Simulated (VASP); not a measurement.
# GaSb (Imm2) in VASP: relaxation of the atoms with LDA

Aim: the relaxation of the atoms of GaSb with LDA.

Program: VASP 6.6.1. These are calculated values, not measurements. Logs are shortened: lines on timing, memory, paths and dates and some standing lists are left out, and cuts for length are marked.

## 1. The cell of the first run

Symmetry: Imm2, No. 44, orthorhombic system. Conventional cell: a = 4.235 Å, b = 4.303 Å, c = 5.989 Å, α = 90.00°, β = 90.00°, γ = 90.00°. Within 3.4 Å of Ga (site symmetry mm2) lie 4 Sb at 2.59 to 2.62 Å. Within 3.4 Å of Sb (site symmetry mm2) lie 4 Ga at 2.59 to 2.62 Å.

## 2. Relaxation of the atoms, LDA (strained cell)

INCAR reads:

```
SYSTEM = GaSb
  ALGO = Normal
  EDIFF = 1E-7
  EDIFFG = -0.002
  ENCUT = 450
  GGA = CA
  GGA_COMPAT = .FALSE.
  IBRION = 2
  ISIF = 2
  ISMEAR = 0
  LASPH = .TRUE.
  LCHARG = .FALSE.
  LREAL = .FALSE.
  LWAVE = .FALSE.
  NELM = 120
  NELMIN = 4
  NSW = 60
  PREC = Accurate
  SIGMA = 0.1
```

KPOINTS reads:

```
k-points
0
G
  10 10 10
  0 0 0
```

POSCAR reads:

```
GaSb
1.0
    0.0241968766      3.0185603497      2.9943634731
    3.0185603497      0.0241968766      2.9943634731
    3.0427572262      3.0427572262      0.0000000000
Ga Sb
1 1
Direct
    0.0000000000      0.0000000000      0.0000000000
    0.2500000000      0.2500000000      0.2500000000
```

Potentials or basis: VASP PAW LDA potentials, release 64 (Ga_d, Sb).

The run is started by

```console
cat potpaw_LDA.64/Ga_d/POTCAR potpaw_LDA.64/Sb/POTCAR > POTCAR
mpirun -np 1 vasp_std > vasp.out
```

OUTCAR:

```text
SYSTEM = GaSb
   EDIFF = 1E-7
   EDIFFG = -0.002
   ENCUT = 450
   GGA = CA
   IBRION = 2
   ISIF = 2
   ISMEAR = 0
   LASPH = .TRUE.
   LREAL = .FALSE.
   NELM = 120
   NELMIN = 4
   NSW = 60
   PREC = Accurate

 ion  position               nearest neighbor table
   1  0.000  0.000  0.000-   2 2.59   2 2.59   2 2.62   2 2.62
   2  0.250  0.250  0.250-   1 2.59   1 2.59   1 2.62   1 2.62

  LATTYP: Found a body centered orthorhombic cell.
 ALAT       =     4.2346694343
 B/A-ratio  =     1.0161616162
 C/A-ratio  =     1.4142135624

  Lattice vectors:

 A1 = (   3.0185603496,   0.0241968765,  -2.9943634731)
 A2 = (  -3.0185603497,  -0.0241968766,  -2.9943634731)
 A3 = (   0.0241968766,   3.0185603497,   2.9943634731)

Analysis of symmetry for initial positions (statically):
=====================================================================
 Subroutine PRICEL returns:
 Original cell was already a primitive cell.

 Routine SETGRP: Setting up the symmetry group for a
 body centered orthorhombic supercell.

 Subroutine GETGRP returns: Found  4 space group operations
 (whereof  4 operations were pure point group operations)
 out of a pool of  8 trial point group operations.

The static configuration has the point symmetry C_2v.

Analysis of symmetry for dynamics (positions and initial velocities):
=====================================================================
 Subroutine PRICEL returns:
 Original cell was already a primitive cell.

 Routine SETGRP: Setting up the symmetry group for a
 body centered orthorhombic supercell.

 Subroutine GETGRP returns: Found  4 space group operations
 (whereof  4 operations were pure point group operations)
 out of a pool of  8 trial point group operations.

The dynamic configuration has the point symmetry C_2v.

 Subroutine INISYM returns: Found  4 space group operations
 (whereof  4 operations are pure point group operations),
 and found     1 'primitive' translations

----------------------------------------------------------------------------------------

                                     Primitive cell

  volume of cell :      54.5640

  direct lattice vectors                    reciprocal lattice vectors
     0.024196877  3.018560350  2.994363473    -0.166980396  0.166980396  0.166980396
     3.018560350  0.024196877  2.994363473     0.166980396 -0.166980396  0.166980396
     3.042757226  3.042757226  0.000000000     0.164324645  0.164324645 -0.166980397

  length of vectors
     4.251882487  4.251882487  4.303108536     0.289218531  0.289218531  0.286160148

  position of ions in fractional coordinates (direct lattice)
     0.000000000  0.000000000  0.000000000
     0.250000000  0.250000000  0.250000000

  ion indices of the primitive-cell ions
[... 101 lines left out ...]
   LHFCALC =     F    Hartree Fock is set to
   AEXX    =    0.0000 exact exchange contribution
   IVDW    =     0    specifies the selected vdW correction
   LEPSILON=     F    determine dielectric tensor
   LRPA    =     F    only Hartree local field effects (RPA)
 conjugate gradient relaxation of ions
 non-spin polarized calculation
 Gauss-broadening in eV      SIGMA  =   0.10
  energy-cutoff  :      450.00
  volume of cell :       54.56
 maximum number of plane-waves:      1231
 NGX is ok and might be reduce to    30
   NGX = 15   NGY = 15   NGZ = 15

--------------------------------------- Ionic step        1  -------------------------------------------

 number of electron      17.9999988 magnetization

 Free energy of the ion-electron system (eV)
  ---------------------------------------------------
  ext. energy  EPLUGINS =         0.00000000
  ---------------------------------------------------
  free energy    TOTEN  =        -8.66584446 eV

  energy without entropy =       -8.66578952  energy(sigma->0) =       -8.66581699

------------------------ aborting loop because EDIFF is reached ----------------------------------------

  FORCE on cell =-STRESS in cart. coord.  units (eV):
  Direction    XX          YY          ZZ          XY          YZ          ZX
  --------------------------------------------------------------------------------------
  -------------------------------------------------------------------------------------
  Total        0.2833428      0.2833428      0.4069127     -0.3544450      0.0000000      0.0000000
  in kB        8.3198677      8.3198677     11.9482819    -10.4076616      0.0000000      0.0000000
  external PRESSURE =       9.5293391 kB  Pullay stress =       0.0000000 kB
[... 59 lines left out ...]
--------------------------------------- Ionic step        3  -------------------------------------------

 number of electron      17.9999989 magnetization

 Free energy of the ion-electron system (eV)
  ---------------------------------------------------
  ext. energy  EPLUGINS =         0.00000000
  ---------------------------------------------------
  free energy    TOTEN  =        -8.66682443 eV

  energy without entropy =       -8.66675096  energy(sigma->0) =       -8.66678770

 E-fermi :   5.3305     XC(G=0):  -9.6048

 val. band max:        5.2403059805   @ k =   0.0000   0.0000   0.0000
 cond. band min:       5.4097612241   @ k =   0.0000   0.0000   0.0000
 fundamental gap:      0.1694552437
 Fermi energy:         5.3305285356

 k-point     1 :       0.0000    0.0000    0.0000
  band No.  band energies     occupation
      1     -10.0603      2.00000
      2     -10.0598      2.00000
      3     -10.0591      2.00000
      4     -10.0031      2.00000
      5     -10.0024      2.00000
      6      -6.6729      2.00000
      7       5.1039      1.99865
      8       5.2084      1.91593
      9       5.2403      1.79802
     10       5.4098      0.26249
     11       7.8645      0.00000
     12       7.9146      0.00000
     13       7.9985      0.00000
[... 354 lines left out ...]
  band No.  band energies     occupation
      1     -10.1022      2.00000
      2     -10.0385      2.00000
      3     -10.0372      2.00000
      4     -10.0136      2.00000
      5      -9.9990      2.00000
      6      -4.9447      2.00000
      7      -0.5332      2.00000
      8       2.5561      2.00000
      9       2.7376      2.00000
     10       6.2137      0.00000
     11       7.4453      0.00000
     12      11.4716      0.00000
     13      11.9851      0.00000

 [... further k-points ...]

------------------------ aborting loop because EDIFF is reached ----------------------------------------

  FORCE on cell =-STRESS in cart. coord.  units (eV):
  Direction    XX          YY          ZZ          XY          YZ          ZX
  --------------------------------------------------------------------------------------
  -------------------------------------------------------------------------------------
  Total        0.2842899      0.2842899      0.4068090     -0.2323506      0.0000000      0.0000000
  in kB        8.3476789      8.3476789     11.9452379     -6.8225698      0.0000000      0.0000000
  external PRESSURE =       9.5468652 kB  Pullay stress =       0.0000000 kB
[... 17 lines left out ...]
  FREE ENERGIE OF THE ION-ELECTRON SYSTEM (eV)
  ---------------------------------------------------
  free  energy   TOTEN  =        -8.6668244323 eV

  energy  without entropy=       -8.6667509586  energy(sigma->0) =       -8.66678770

 reached required accuracy - stopping structural energy minimisation
```

OSZICAR:

```text
N       E                     dE             d eps       ncg     rms          rms(c)
DAV:   1     0.749881270236E+02    0.74988E+02   -0.82040E+03  4462   0.160E+03
DAV:   2    -0.322446736618E+01   -0.78213E+02   -0.76185E+02  4921   0.298E+02
DAV:   3    -0.869863431214E+01   -0.54742E+01   -0.54236E+01  5481   0.710E+01
[... 17 lines left out ...]
       N       E                     dE             d eps       ncg     rms          rms(c)
DAV:   1    -0.866681388587E+01   -0.14481E-04   -0.59553E-03  4881   0.627E-01    0.765E-03
DAV:   2    -0.866682449607E+01   -0.10610E-04   -0.11020E-04  6120   0.103E-01    0.250E-03
DAV:   3    -0.866682446899E+01    0.27078E-07   -0.78839E-07  5586   0.884E-03    0.138E-03
DAV:   4    -0.866682443228E+01    0.36708E-07   -0.62975E-08  3238   0.408E-03
   3 F= -.86668244E+01 E0= -.86667877E+01  d E =-.979975E-03
```

CONTCAR:

```text
GaSb
   1.00000000000000
     0.0241968766000000    3.0185603497000000    2.9943634731000000
     3.0185603497000000    0.0241968766000000    2.9943634731000000
     3.0427572262000000    3.0427572262000000    0.0000000000000000
  Ga              Sb
     1     1
Direct
     0.0012522840564584    0.0012522840564584    0.9987477159435415
     0.2487477159435416    0.2487477159435416    0.2512522840564584

  0.00000000E+00  0.00000000E+00  0.00000000E+00
  0.00000000E+00  0.00000000E+00  0.00000000E+00
```

Wall time 3.4 min (1 thread of Intel Xeon 8259CL, shared host); peak memory 0.24 GiB.

What came out:

| Property | Result |
| --- | --- |
| Free energy | -8.6668 eV |
| Energy gained by relaxing | 0.5 meV/atom |
| Ionic steps | 3 |
| Pressure after relaxing | 1.0 GPa |
| Band gap on the k mesh | 0.17 eV |

The path:
```tsv
step	energy change (eV)	largest force (eV/Å)	pressure (GPa)
1	0.0000	0.1307	0.95
2	-0.0010	0.0208	0.96
3	-0.0010	0.0001	0.95
```

Final structure:
```xyz
2
Lattice="0.0242 3.0186 2.9944 3.0186 0.0242 2.9944 3.0428 3.0428 0.0000" Properties=species:S:1:pos:R:3 pbc="T T T"
Ga    3.0428    3.0428    0.0075
Sb    1.5214    1.5214    1.4897
```

Levels at points of the mesh, in eV from the valence-band top:
```
           k point  band 5  band 6  band 7  band 8  band 9  band 10  band 11  band 12  band 13
(0.00, 0.00, 0.00)  -15.24  -11.91   -0.14   -0.03    0.00     0.17     2.62     2.67     2.76
(0.50, 0.00, 0.00)  -15.24  -10.13   -6.69   -1.38   -1.27     0.27     3.59     3.67     6.19
(0.50, 0.50, 0.00)  -15.24   -9.25   -7.10   -2.92   -2.74     0.64     1.03     8.79     8.88
(0.00, 0.00, 0.50)  -15.24  -10.20   -6.72   -1.25   -1.24     0.42     3.69     3.70     6.27
(0.50, 0.00, 0.50)  -15.24   -9.28   -7.14   -2.79   -2.78     0.75     1.04     8.81     8.81
```

Caveat: the cell differs from its parent crystal (strained cell); spin-orbit coupling is left out, which moves the levels of the heavy elements. A k mesh can miss the band edges.
